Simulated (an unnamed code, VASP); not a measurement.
MgSi2N2: VASP beside the unnamed code

INCAR

```
SYSTEM = MgSi2N2
PREC = Accurate
ENCUT = 1330
EDIFF = 1E-7
ISMEAR = 0
SIGMA = 0.1
LREAL = .False.
LASPH = .True.
NELM = 120
ALGO = Normal
ISIF = 3
LWAVE = .False.
LCHARG = .False.
GGA = PE
IBRION = 2
NSW = 90
EDIFFG = -0.04
GGA_COMPAT = .False.
NELMIN = 4
```

The input KPOINTS:

```
regular mesh
0
Gamma
  6 6 6
  0 0 0
```

The input POSCAR:

```
MgSi2N2
1.0
   -1.9590733600      1.9590733600      4.4890509400
    1.9590733600     -1.9590733600      4.4890509400
    1.9590733600      1.9590733600     -4.4890509400
Mg Si N
1 2 2
Direct
    0.0000000000      0.0000000000      0.0000000000
    0.3750000000      0.3750000000      0.0000000000
    0.6250000000      0.6250000000      0.0000000000
    0.7500000000      0.2500000000      0.5000000000
    0.2500000000      0.7500000000      0.5000000000
```

Input for the unnamed code:

```yaml
crystal:
  lattice:
    - [-1.95907336, 1.95907336, 4.48905094]
    - [1.95907336, -1.95907336, 4.48905094]
    - [1.95907336, 1.95907336, -4.48905094]
  atoms:
    - { symbol: Mg, position: [0.0, 0.0, 0.0] }
    - { symbol: Si, position: [0.375, 0.375, 0.0] }
    - { symbol: Si, position: [0.625, 0.625, 0.0] }
    - { symbol: "N", position: [0.75, 0.25, 0.5] }
    - { symbol: "N", position: [0.25, 0.75, 0.5] }
basis:
  ecutwfc: 420
kpoints:
  mp_grid: { grid: [6, 6, 6] }
hamiltonian:
  xc: pbe
scf:
  occupations: { method: gaussian, width: 0.1 }
  lower_state_search: "off"
output:
  forces: true
  stress: true
  eigenvalues: true
relax:
  adjacent_minimum: "off"
  f_tol: 0.04
  max_steps: 70
  cell: { stress_tol: 0.4 }
```

Change from the starting cell: species swapped into the SrSi2Pd2 type (I4/mmm, No. 139).

Alike in both runs: task relaxation of cell and atoms; functional PBE; k mesh 6 × 6 × 6; occupations gaussian, width 0.1 eV; no spin polarisation.

|  | VASP | unnamed code |
| --- | --- | --- |
| version | VASP 6.6.1 | unnamed code |
| potentials or method | VASP PAW PBE potentials, release 64 (Mg_sv, Si, N_h) | scalar-relativistic, plane waves, PAW |
| plane-wave cutoff (eV) | 1330 | 420 |
| valence electrons in the cell | 28 | 28 |

The unnamed code gave:

```
gap on the k mesh at the Fermi level, each at its own relaxed structure (eV)  : none
relaxed volume (Å³/atom)                                                      : 14.96
relaxed length of the cell vector where the two differ most in proportion (Å) : 6.668
```

**Question.** Estimate VASP's values.

**Answer.** gap on the k mesh at the Fermi level, each at its own relaxed structure (eV): none; relaxed volume (Å³/atom): 11.08; relaxed length of the cell vector where the two differ most in proportion (Å): 4.889.

A gap of «none» marks a metal or a gap that the smearing closes. One of these differences is far larger than is usual between the two programs; its cause wasn't traced.

The k mesh is coarse, so the values compare programs but aren't converged. Noted on VASP's run: the volume moved by over 15 %.

How long it took:

|  | VASP | unnamed code |
| --- | --- | --- |
| wall time | not given | 147 s |
| run on | 1 core | 1 thread |
| processor | AMD EPYC 9R45 (Zen 5) | AMD EPYC (Zen 3) |
| launch command | `mpirun -np 1 vasp_std > vasp.out` | `dft run input.yaml --threads 1 --pin off --max-ram 2560MiB --backend cpu --events-out ev --progress --plain --runs-dir out` |

Each time is that of a single run on a host shared with other jobs, which can slow it. The unnamed code's time covers its whole relaxation, of 27 steps. The unnamed code was a development build.
